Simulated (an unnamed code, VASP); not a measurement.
**VCrC2 in VASP and in the unnamed code**

```xyz
4
Lattice="1.4606 0.8433 4.7394 -1.4606 0.8433 4.7394 0.0000 -1.6866 4.7394" Properties=species:S:1:pos:R:3 pbc="T T T"
Cr    0.0000    0.0000    7.1091
V     0.0000    0.0000    0.0000
C     0.0000    0.0000    3.5369
C     0.0000    0.0000   10.6813
```

Alike in both runs: task single point; functional PBE; k mesh 9 × 9 × 9; occupations fermi-dirac, width 0.05 eV; collinear spin; fixed moment 10 μB.

```csv
,VASP,unnamed code
version,VASP 6.6.1,unnamed code
potentials or method,"VASP PAW PBE potentials, release 64 (Cr_pv, V_sv, C)",unnamed-code PAW
plane-wave cutoff (eV),520,420
valence electrons in the cell,33,35
```

|  | VASP | unnamed code | unnamed code less VASP |
| --- | --- | --- | --- |
| rms of the force components (eV/Å) | 0.129 | 0.130 | +0.0008 |
| net moment per atom (μB) | 2.50 | 2.50 | 0.000 |
| size of the moment on the site where the two differ most (μB) | 3.78 | 3.08 | -0.705 |

Site moments also hang on the region over which each program counts them. Atom by atom the forces differ by 0.001 eV/Å (rms over components). VASP's potentials hold 33 valence electrons a cell and the unnamed code's 35, so a difference there can come from the potentials and not from the codes.

Run times:

|  | VASP | unnamed code |
| --- | --- | --- |
| wall time | not given | 2.4 s |
| run on | 1 core | 2 threads |
| processor | Intel Xeon Platinum 8259CL (Skylake/Cascade Lake) | AMD EPYC 9R45 (Zen 5) |
| launch command | `mpirun -np 1 vasp_std > vasp.out` | `dft run input.yaml --threads 2 --pin off --max-ram 5632MiB --backend cpu --events-out ev --progress --plain --runs-dir out` |

Each run was timed once on a shared host, so it is rough. A time includes anything else that the run computed. The unnamed code was a development build.
